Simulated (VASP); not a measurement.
Here is a VASP 6.6.1 calculation.

The input INCAR:

```
ALGO = Normal
DIPOL = 0.5 0.5 0.500
EDIFF = 1E-6
ENCUT = 520
GGA = PE
IDIPOL = 3
ISIF = 2
ISMEAR = -1
LASPH = True
LCHARG = False
LDIPOL = True
LREAL = False
LWAVE = False
NBANDS = 51
NELM = 60
PREC = Accurate
SIGMA = 0.025
```

The input KPOINTS:

```
k-points
0
Gamma
  9 9 1
```

Contents of POSCAR:

```
Ge
1.0
    4.0581567079      0.0000000000      0.0000000000
   -2.0290783540      3.5144668016      0.0000000000
    0.0000000000      0.0000000000     22.5329916876
Ge
6
Direct
    0.3333333333      0.6666666667      0.3328452832
    0.6666666667      0.3333333333      0.3701445245
    0.6666666667      0.3333333333      0.4813503793
    0.3333333333      0.6666666667      0.5186496207
    0.3333333333      0.6666666667      0.6298554755
    0.6666666667      0.3333333333      0.6671547168
```

Potentials or basis: VASP PAW PBE potentials, release 64 (Ge_d).

Launch:

```console
$ cat potpaw_PBE.64/Ge_d/POTCAR > POTCAR
$ mpirun -np 1 vasp_std > vasp.out
```

Question: Predict the band gap on the k mesh.

Answer: Zero (bands 42 and 43 overlap by 0.41 eV).

Question: Estimate the largest force.

Answer: 0.300 eV/Å.

Forces on the atoms (eV/Å):
```
Ge   0.000  0.000  0.150
Ge   0.000  0.000 -0.300
Ge   0.000  0.000  0.152
Ge   0.000  0.000 -0.152
Ge   0.000  0.000  0.300
Ge   0.000  0.000 -0.150
```

The PBE single point behind this (6 atoms in its input) took 4 min of wall time on one MPI rank of Intel Xeon Platinum 8488C (Sapphire Rapids). The host was shared with other jobs.
